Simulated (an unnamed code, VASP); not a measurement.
**ZnS: VASP beside the unnamed code**

File POSCAR:

```
ZnS
1.0
    3.8227020304      0.0000000000      0.0000000000
   -1.9113510152      3.3105570694      0.0000000000
    0.0000000000      0.0000000000     12.5200000000
Zn S
4 4
Direct
   -0.0615166078      0.0021960939     -0.0165533971
    0.0225090271     -0.0166146938      0.4943255461
    0.3385289871      0.6862788185      0.2410828842
    0.6581729736      0.3559745552      0.7507793625
    0.0651044084      0.0574199895      0.1846912618
    0.0312821739     -0.0057851791      0.6919314103
    0.3181597095      0.6453507364      0.4479617795
    0.6277593280      0.2751796795      0.9557811529
```

INCAR.step1

```
ALGO = Normal
EDIFF = 1E-4
ENCUT = 520
GGA = PE
ISMEAR = 0
LASPH = T
LCHARG = F
LREAL = F
LWAVE = T
NBANDS = 46
NELM = 100
PREC = Accurate
SIGMA = 0.05
```

INCAR.step2

```
ALGO = Normal
EDIFF = 1E-7
ENCUT = 520
ISIF = 2
ISMEAR = 0
ISTART = 1
LASPH = T
LCHARG = F
LMIXTAU = T
LREAL = F
LWAVE = F
METAGGA = R2SCAN
NBANDS = 46
NELM = 100
PREC = Accurate
SIGMA = 0.05
```

File KPOINTS:

```
k-points
0
Gamma
  6 6 2
```

Input for the unnamed code:

```yaml
crystal:
  lattice:
    - [3.8227020304, 0.0, 0.0]
    - [-1.9113510152, 3.3105570694, 0.0]
    - [0.0, 0.0, 12.52]
  atoms:
    - { symbol: Zn, position: [-0.0615166078, 0.0021960939, -0.0165533971] }
    - { symbol: Zn, position: [0.0225090271, -0.0166146938, 0.4943255461] }
    - { symbol: Zn, position: [0.3385289871, 0.6862788185, 0.2410828842] }
    - { symbol: Zn, position: [0.6581729736, 0.3559745552, 0.7507793625] }
    - { symbol: S, position: [0.0651044084, 0.0574199895, 0.1846912618] }
    - { symbol: S, position: [0.0312821739, -0.0057851791, 0.6919314103] }
    - { symbol: S, position: [0.3181597095, 0.6453507364, 0.4479617795] }
    - { symbol: S, position: [0.627759328, 0.2751796795, 0.9557811529] }
basis:
  ecutwfc: 500
kpoints:
  mp_grid: { grid: [6, 6, 2] }
hamiltonian:
  xc: r2scan
scf:
  occupations: { method: gaussian, width: 0.05 }
output:
  forces: true
  stress: true
  eigenvalues: true
```

Change from the starting cell: all atoms moved at random (sigma 0.15 Å a component).

Alike in both runs: task single point; functional r2SCAN; k mesh 6 × 6 × 2; occupations gaussian, width 0.05 eV; no spin polarisation.

|  | VASP | unnamed code |
| --- | --- | --- |
| version | VASP 6.6.1 | unnamed code |
| potentials or method | VASP PAW PBE potentials, release 64 (Zn, S) | scalar-relativistic, plane waves, PAW |
| plane-wave cutoff (eV) | 520 | 500 |
| valence electrons in the cell | 72 | 72 |

```csv
,VASP,unnamed code,unnamed code less VASP
gap on the k mesh at the Fermi level (eV),2.48,2.47,-0.007
least direct gap on the mesh (eV),2.48,2.47,-0.007
pressure (GPa),2.7,2.6,-0.10
"traceless stress, the component that is largest in VASP (GPa)",-5.18,-5.10,+0.081
rms of the force components (eV/Å),1.610,1.588,-0.0226
```

VASP's potentials were made for PBE, not for r2SCAN. Atom by atom the forces differ by 0.025 eV/Å (rms over components).

Time and hardware:

|  | VASP | unnamed code |
| --- | --- | --- |
| wall time | not given | 14 s |
| run on | 1 core | 2 threads |
| processor | virtual AMD Turin | Intel Xeon 6975P-C (Granite Rapids) |
| launch command | `mpirun -np 1 vasp_std > vasp.out` | `dft run input.yaml --threads 2 --pin off --max-ram 5120MiB --backend cpu --events-out ev --progress --plain --runs-dir out` |

Each run was timed once on a shared host, so it is rough. A run may also have computed things that aren't shown. The unnamed code was a development build.
